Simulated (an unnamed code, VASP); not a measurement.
# Two plane-wave programs on GaP

The input INCAR:

```
SYSTEM = GaP
PREC = Accurate ; ENCUT = 400
EDIFF = 1E-6 ; ISMEAR = 0
SIGMA = 0.05 ; LREAL = .False.
LASPH = .True. ; NELM = 120
ALGO = Normal ; ISIF = 2
LWAVE = .False. ; LCHARG = .False.
LDIPOL = .True. ; IDIPOL = 3
DIPOL = 0.5 0.5 0.392 ; GGA = PE
IVDW = 12 ; NBANDS = 26
GGA_COMPAT = .False. ; NELMDL = -8
```

KPOINTS

```
Automatic mesh
0
Gamma
  9 9 1
  0 0 0
```

File POSCAR:

```
GaP
1.0
    3.8812079030      0.0000000000      0.0000000000
   -1.9406039515      3.3612246414      0.0000000000
    0.0000000000      0.0000000000     18.2936108563
Ga P
2 2
Direct
    0.3333333333      0.6666666667      0.2676784516
    0.2222222222      0.7777777778      0.5386367368
    0.6666666667      0.3333333333      0.2459875218
    0.5555555556      0.4444444444      0.5169458071
```

Input for the unnamed code:

```yaml
crystal:
  lattice:
    - [3.881207903, 0.0, 0.0]
    - [-1.9406039515, 3.3612246414, 0.0]
    - [0.0, 0.0, 18.2936108563]
  atoms:
    - { symbol: Ga, position: [0.3333333333, 0.6666666667, 0.2676784516] }
    - { symbol: P, position: [0.6666666667, 0.3333333333, 0.2459875218] }
    - { symbol: Ga, position: [0.2222222222, 0.7777777778, 0.5386367368] }
    - { symbol: P, position: [0.5555555556, 0.4444444444, 0.5169458071] }
basis:
  ecutwfc: 420
kpoints:
  mp_grid: { grid: [9, 9, 1] }
hamiltonian:
  xc: pbe
  pseudopotentials: { kind: paw, paw: { folder: soft_1 } }
  dispersion: d3bj
scf:
  occupations: { method: gaussian, width: 0.05 }
output:
  forces: true
  eigenvalues: true
efield:
  axis: 3
  dipole_correction: true
  ramp_width: 0.04
```

Alike in both runs: task single point; functional PBE; dispersion D3(BJ); k mesh 9 × 9 × 1; occupations gaussian, width 0.05 eV; no spin polarisation.

```csv
,VASP,unnamed code
version,VASP 6.6.1,unnamed code
potentials or method,"VASP PAW PBE potentials, release 64 (Ga_d, P), cutoff 400 eV","scalar-relativistic, plane waves, PAW"
valence electrons in the cell,36,36
```

|  | VASP | unnamed code | unnamed code less VASP |
| --- | --- | --- | --- |
| gap on the k mesh at the Fermi level (eV) | 0.95 | 0.94 | -0.015 |
| least direct gap on the mesh (eV) | 1.33 | 1.32 | -0.010 |
| rms of the force components (eV/Å) | 0.022 | 0.021 | -0.0006 |

Time and hardware:

- unnamed code: 28 s of wall time on 1 thread of an Arm Neoverse N1, started by `dft run input.yaml --threads 1 --pin off --max-ram 3072MiB --backend cpu --events-out ev --progress --plain --runs-dir out`.

Each run was timed once on a shared host, so it is rough. A time includes anything else that the run computed. The unnamed code was a development build. These times show the scale of the cost.
